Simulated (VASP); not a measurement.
A run of VASP 6.6.1:

The input INCAR:

```
SYSTEM = WS2
PREC = Accurate ; ENCUT = 400
EDIFF = 1E-6 ; ISMEAR = 0
SIGMA = 0.05 ; LREAL = .FALSE.
LASPH = .TRUE. ; NELM = 120
ALGO = Normal ; ISIF = 2
LWAVE = .FALSE. ; LCHARG = .TRUE.
LDIPOL = .TRUE. ; IDIPOL = 3
DIPOL = 0.5 0.5 0.500 ; GGA = PE
IVDW = 12 ; LELF = .TRUE.
LVHAR = .TRUE. ; LVACPOTAV = .TRUE.
NBANDS = 20 ; GGA_COMPAT = .FALSE.
NELMDL = -8
```

The input KPOINTS:

```
regular mesh
0
G
  12 12 1
  0 0 0
```

The input POSCAR:

```
WS2
1.0
    3.4386267200      0.0000000000      0.0000000000
   -1.7193133600      2.9779380900      0.0000000000
    0.0000000000      0.0000000000     21.2282575702
W S
1 2
Direct
    0.0000000000      0.0000000000      0.5000000000
    0.3333333300      0.6666666700      0.5760368005
    0.3333333300      0.6666666700      0.4239631995
```

Potentials or basis: VASP PAW PBE potentials, release 64 (W_sv, S).

The run is started by

```sh
$ cat potpaw_PBE.64/W_sv/POTCAR potpaw_PBE.64/S/POTCAR > POTCAR
$ mpirun -np 1 vasp_std > vasp.out
```

Hardware: 1 thread of Intel Xeon 8481C (shared host).

Q: How long does it take, and how much memory?

A: It took 45 s on 1 thread of Intel Xeon 8481C, on a shared host, peak memory 0.28 GiB. Counts: scf iterations 24, k points 19.
